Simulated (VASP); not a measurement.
# La (Im-3m) in VASP: a series of runs, part 2 of 2

VASP 6.6.1. The steps go on from the part before.

## Step 4: Single point, PBEsol

File INCAR:

```
SYSTEM = La
ALGO = Normal
EDIFF = 1E-6
ENCUT = 520
GGA = PS
ISIF = 2
ISMEAR = -1
LASPH = .True.
LCHARG = .False.
LREAL = .False.
LWAVE = .False.
NBANDS = 12
NELM = 60
PREC = Accurate
SIGMA = 0.08
```

File KPOINTS:

```
k-points
0
Gamma
  14 14 14
  0 0 0
```

File POSCAR:

```
La
1.0
   -1.9765889659      1.9765889659      1.9765889659
    1.9765889659     -1.9765889659      1.9765889659
    1.9765889659      1.9765889659     -1.9765889659
La
1
Direct
    0.0000000000      0.0000000000      0.0000000000
```

Potentials or basis: VASP PAW PBE potentials, release 64 (La).

Started as:

```sh
> cat potpaw_PBE.64/La/POTCAR > POTCAR
> mpirun -np 1 vasp_std > vasp.out
```

OUTCAR:

```text
SYSTEM = La
   EDIFF = 1E-6
   ENCUT = 520
   GGA = PS
   ISIF = 2
   ISMEAR = -1
   LASPH = .True.
   LREAL = .False.
   NELM = 60
   PREC = Accurate

 ion  position               nearest neighbor table
   1  0.000  0.000  0.000-

  LATTYP: Found a body centered cubic cell.
 ALAT       =     3.9531779318

  Lattice vectors:

 A1 = (  -1.9765889659,   1.9765889659,   1.9765889659)
 A2 = (   1.9765889659,  -1.9765889659,   1.9765889659)
 A3 = (   1.9765889659,   1.9765889659,  -1.9765889659)

Analysis of symmetry for initial positions (statically):
=====================================================================
 Subroutine PRICEL returns:
 Original cell was already a primitive cell.

 Routine SETGRP: Setting up the symmetry group for a
 body centered cubic supercell.

 Subroutine GETGRP returns: Found 48 space group operations
 (whereof 48 operations were pure point group operations)
 out of a pool of 48 trial point group operations.

The static configuration has the point symmetry O_h .

Analysis of symmetry for dynamics (positions and initial velocities):
=====================================================================
 Subroutine PRICEL returns:
 Original cell was already a primitive cell.

 Routine SETGRP: Setting up the symmetry group for a
 body centered cubic supercell.

 Subroutine GETGRP returns: Found 48 space group operations
 (whereof 48 operations were pure point group operations)
 out of a pool of 48 trial point group operations.

The dynamic configuration has the point symmetry O_h .

 Subroutine INISYM returns: Found 48 space group operations
 (whereof 48 operations are pure point group operations),
 and found     1 'primitive' translations

----------------------------------------------------------------------------------------

                                     Primitive cell

  volume of cell :      30.8894

  direct lattice vectors                    reciprocal lattice vectors
    -1.976588966  1.976588966  1.976588966     0.000000000  0.252961040  0.252961040
     1.976588966 -1.976588966  1.976588966     0.252961040  0.000000000  0.252961040
     1.976588966  1.976588966 -1.976588966     0.252961040  0.252961040  0.000000000

  length of vectors
     3.423552515  3.423552515  3.423552515     0.357740933  0.357740933  0.357740933

  position of ions in fractional coordinates (direct lattice)
     0.000000000  0.000000000  0.000000000

  ion indices of the primitive-cell ions
   primitive index   ion index
                 1           1

----------------------------------------------------------------------------------------

 KPOINTS: k-points

Automatic generation of k-mesh.
 Grid dimensions read from file:
 generate k-points for:   14   14   14

 Generating k-lattice:

  Cartesian coordinates                     Fractional coordinates (reciprocal lattice)
     0.000000000  0.018068646  0.018068646     0.071428571  0.000000000  0.000000000
     0.018068646  0.000000000  0.018068646     0.000000000  0.071428571  0.000000000
     0.018068646  0.018068646  0.000000000     0.000000000  0.000000000  0.071428571

  Length of vectors
     0.025552924  0.025552924  0.025552924

  Shift w.r.t. Gamma in fractional coordinates (k-lattice)
     0.000000000  0.000000000  0.000000000

 Subroutine IBZKPT returns following result:
 ===========================================

 Found    104 irreducible k-points:

 Following reciprocal coordinates:
            Coordinates               Weight
  0.000000  0.000000  0.000000      1.000000
  0.071429  0.000000  0.000000     12.000000
  0.142857  0.000000  0.000000     12.000000
  0.214286  0.000000  0.000000     12.000000
  0.285714  0.000000  0.000000     12.000000
  0.357143  0.000000  0.000000     12.000000
[... 16 lines left out ...]
  0.285714  0.285714  0.000000     24.000000
  0.357143  0.285714  0.000000     24.000000
 [... further k-points ...]
   k-points           NKPTS =    104   k-points in BZ     NKDIM =    104   number of bands    NBANDS=     12
   number of dos      NEDOS =    301   number of ions     NIONS =      1
   total plane-waves  NPLWV =  21952
   dimension x,y,z NGX =    28 NGY =   28 NGZ =   28
   dimension x,y,z NGXF=    56 NGYF=   56 NGZF=   56
   ions per type =               1
   NGX,Y,Z   is equivalent  to a cutoff of  13.60, 13.60, 13.60 a.u.
   NGXF,Y,Z  is equivalent  to a cutoff of  27.19, 27.19, 27.19 a.u.
 SYSTEM =  La
   PREC   = accura    normal or accurate (medium, high low for compatibility)
   ISTART =      0    job   : 0-new  1-cont  2-samecut
   ICHARG =      2    charge: 1-file 2-atom 10-const
   ISPIN  =      1    spin polarized calculation?
   LNONCOLLINEAR =      F non collinear calculations
   LSORBIT =      F    spin-orbit coupling
   LASPH  =      T    aspherical Exc in radial PAW
   ENCUT  =  520.0 eV  38.22 Ry    6.18 a.u.   6.37  6.37  6.37*2*pi/ulx,y,z
   NELM   =     60;   NELMIN=  2; NELMDL= -5     # of ELM steps
   EDIFF  = 0.1E-05   stopping-criterion for ELM
   LREAL  =      F    real-space projection
   EDIFFG = 0.1E-04   stopping-criterion for IOM
   NSW    =      0    number of steps for IOM
   IBRION =     -1    ionic relax: 0-MD 1-quasi-New 2-CG
   NFREE  =      0    steps in history (QN), initial steepest desc. (CG)
   ISIF   =      2    stress and relaxation
   ISYM   =      2    0-nonsym 1-usesym 2-fastsym
   POTIM  = 0.5000    time-step for ionic-motion
   TEBEG  =    0.0;   TEEND  =   0.0 temperature during run
   PSTRESS=    0.0 pullay stress
   NELECT =      11.0000    total number of electrons
   NUPDOWN=      -1.0000    fix difference up-down
   EMIN   =  10.00;   EMAX   =-10.00  energy-range for DOS
   EFERMI =   0.00;   METHOD = LEGACY
   ISMEAR =    -1;   SIGMA  =   0.08  broadening in eV -4-tet -1-fermi 0-gaus
   EFERMI_NEDOS =   21; number of points for ismear=-14 and -15
   IALGO  =     38    algorithm
   IMIX   =      4    mixing-type and parameters
     AMIX     =   0.40;   BMIX     =  1.00
     AMIX_MAG =   1.60;   BMIX_MAG =  1.00
  volume/ion in A,a.u.               =      30.89       208.45
  Fermi-wavevector in a.u.,A,eV,Ry     =   1.160387  2.192813 18.320204  1.346497
  Thomas-Fermi vector in A             =   2.296970
   LORBIT       =      0    0 simple, 1 ext, 2 COOP (PROOUT), +10 PAW based schemes
   GGA     = PS    functional components
   LHFCALC =     F    Hartree Fock is set to
   AEXX    =    0.0000 exact exchange contribution
   IVDW    =     0    specifies the selected vdW correction
   LEPSILON=     F    determine dielectric tensor
   LRPA    =     F    only Hartree local field effects (RPA)
 non-spin polarized calculation
  energy-cutoff  :      520.00
  volume of cell :       30.89
 maximum number of plane-waves:       887
 NGX is ok and might be reduce to    28

 number of electron      11.0000000 magnetization

 Free energy of the ion-electron system (eV)
  ---------------------------------------------------
  ext. energy  EPLUGINS =         0.00000000
  ---------------------------------------------------
  free energy    TOTEN  =        -5.19005427 eV

  energy without entropy =       -5.13710994  energy(sigma->0) =       -5.16358211

 E-fermi :   9.5617     XC(G=0): -10.4644

 val. band max:        9.5588752904   @ k =   0.2857   0.0714  -0.0000
 cond. band min:       9.5652849242   @ k =  -0.3571   0.5000   0.0714
 fundamental gap:      0.0064096338
 Fermi energy:         9.5616720294

 k-point     1 :       0.0000    0.0000    0.0000
  band No.  band energies     occupation
      1     -23.0769      2.00000
      2      -5.5049      2.00000
      3      -5.5049      2.00000
      4      -5.5049      2.00000
      5       6.6153      2.00000
      6      11.2553      0.00000
      7      11.2553      0.00000
      8      11.2553      0.00000
      9      11.3491      0.00000
     10      11.3491      0.00000
     11      11.3491      0.00000
     12      12.4502      0.00000
[... 331 lines left out ...]
 k-point    24 :       0.3571    0.2857    0.0000
  band No.  band energies     occupation
      1     -22.6019      2.00000
      2      -7.3196      2.00000
      3      -6.9761      2.00000
      4      -5.8140      2.00000
      5       8.6886      1.99996
      6      10.0562      0.00413
      7      10.6870      0.00000
      8      11.7162      0.00000
      9      11.8674      0.00000
     10      12.0578      0.00000
     11      12.3162      0.00000
     12      12.3263      0.00000

 [... further k-points ...]

------------------------ aborting loop because EDIFF is reached ----------------------------------------

  FORCE on cell =-STRESS in cart. coord.  units (eV):
  Direction    XX          YY          ZZ          XY          YZ          ZX
  --------------------------------------------------------------------------------------
  -------------------------------------------------------------------------------------
  Total        0.7809080      0.7809080      0.7809080      0.0000000      0.0000000     -0.0000000
  in kB       40.5043207     40.5043207     40.5043207      0.0000000      0.0000000     -0.0000000
  external PRESSURE =      40.5043207 kB  Pullay stress =       0.0000000 kB

 VOLUME and BASIS-vectors are now :
 -----------------------------------------------------------------------------
  energy-cutoff  :      520.00
  volume of cell :       30.89
      direct lattice vectors                 reciprocal lattice vectors
    -1.976588966  1.976588966  1.976588966     0.000000000  0.252961040  0.252961040
     1.976588966 -1.976588966  1.976588966     0.252961040  0.000000000  0.252961040
     1.976588966  1.976588966 -1.976588966     0.252961040  0.252961040  0.000000000

 POSITION                                       TOTAL-FORCE (eV/Angst)
 -----------------------------------------------------------------------------------
      0.00000      0.00000      0.00000         0.000000     -0.000000      0.000000
 -----------------------------------------------------------------------------------
    total drift:                               -0.000000     -0.000000     -0.000000

  FREE ENERGIE OF THE ION-ELECTRON SYSTEM (eV)
  ---------------------------------------------------
  free  energy   TOTEN  =        -5.1900542663 eV

  energy  without entropy=       -5.1371099442  energy(sigma->0) =       -5.16358211
```

OSZICAR:

```text
N       E                     dE             d eps       ncg     rms          rms(c)
DAV:   1     0.874378482546E+02    0.87438E+02   -0.38490E+03  2576   0.123E+03
DAV:   2     0.791950873276E+00   -0.86646E+02   -0.82603E+02  3080   0.185E+02
DAV:   3    -0.493117370878E+01   -0.57231E+01   -0.53977E+01  3600   0.763E+01
DAV:   4    -0.522282593990E+01   -0.29165E+00   -0.27877E+00  4560   0.112E+01
DAV:   5    -0.523962906679E+01   -0.16803E-01   -0.16737E-01  4112   0.257E+00    0.284E+00
DAV:   6    -0.520770724338E+01    0.31922E-01   -0.21965E-02  4688   0.112E+00    0.161E+00
DAV:   7    -0.519054085593E+01    0.17166E-01   -0.15783E-02  4752   0.848E-01    0.194E-01
DAV:   8    -0.519003561913E+01    0.50524E-03   -0.81861E-04  4208   0.249E-01    0.213E-02
DAV:   9    -0.519004524506E+01   -0.96259E-05   -0.40924E-05  4180   0.332E-02    0.150E-02
DAV:  10    -0.519005432275E+01   -0.90777E-05   -0.11598E-05  4400   0.262E-02    0.933E-03
DAV:  11    -0.519005426633E+01    0.56422E-07   -0.94424E-07  2984   0.646E-03
   1 F= -.51900543E+01 E0= -.51635821E+01  d E =-.529443E-01
```

It took 17 s on 1 thread of Intel Xeon 8481C, shared host; peak memory 0.2 GiB.

Results:

```
Free energy            : -5.1901 eV
Pressure               : 4.1 GPa
Band gap on the k mesh : zero (an odd number of electrons rules out a gap without spin polarisation)
```

Levels at points of the mesh, in eV from the Fermi level:
```
           k point  band 3  band 4  band 5  band 6  band 7  band 8  band 9  band 10
(0.00, 0.00, 0.00)  -15.07  -15.07   -2.95    1.69    1.69    1.69    1.79     1.79
(0.50, 0.00, 0.00)  -15.78  -15.12   -2.08   -0.38    1.81    2.04    2.35     2.72
(0.50, 0.50, 0.50)  -16.60  -16.60   -2.44   -2.44    2.03    2.32    2.32     2.32
```

Caveat: the cell stands under pressure; the PAW data sets were made with another functional, which shifts forces and pressure a little; spin-orbit coupling is left out, which moves the levels of the heavy elements.

## Step 5: Summary

| task | cell | cutoff (eV) | gap on the mesh (eV) | pressure (GPa) |
| --- | --- | --- | --- | --- |
| single point | a = 3.422 Å, angles 109.5°, 1 atom | 520 | none | 4.1 |
| relaxation of cell and atoms | relaxed to 4 GPa from a = 3.422 Å, angles 109.5°, 1 atom | 600 | none | 4.0 |
| single point | a = 3.424 Å, angles 109.5°, 1 atom | 520 | none | 4.1 |

Alike in all rows: level PBEsol; potentials or basis VASP PAW PBE potentials, release 64 (La); no spin polarisation; k mesh 14 × 14 × 14; smearing fermi-dirac 0.08 eV.

Caveats: the PAW data sets were made with another functional, which shifts forces and pressure a little; spin-orbit coupling is left out, which moves the levels of the heavy elements; the cell stands under pressure (at least some runs); the cell is relaxed towards a set pressure, so the run minimises the enthalpy, not the energy (at least some runs).

Total energies depend on the potentials used, so only differences within one code and one set of settings carry meaning.
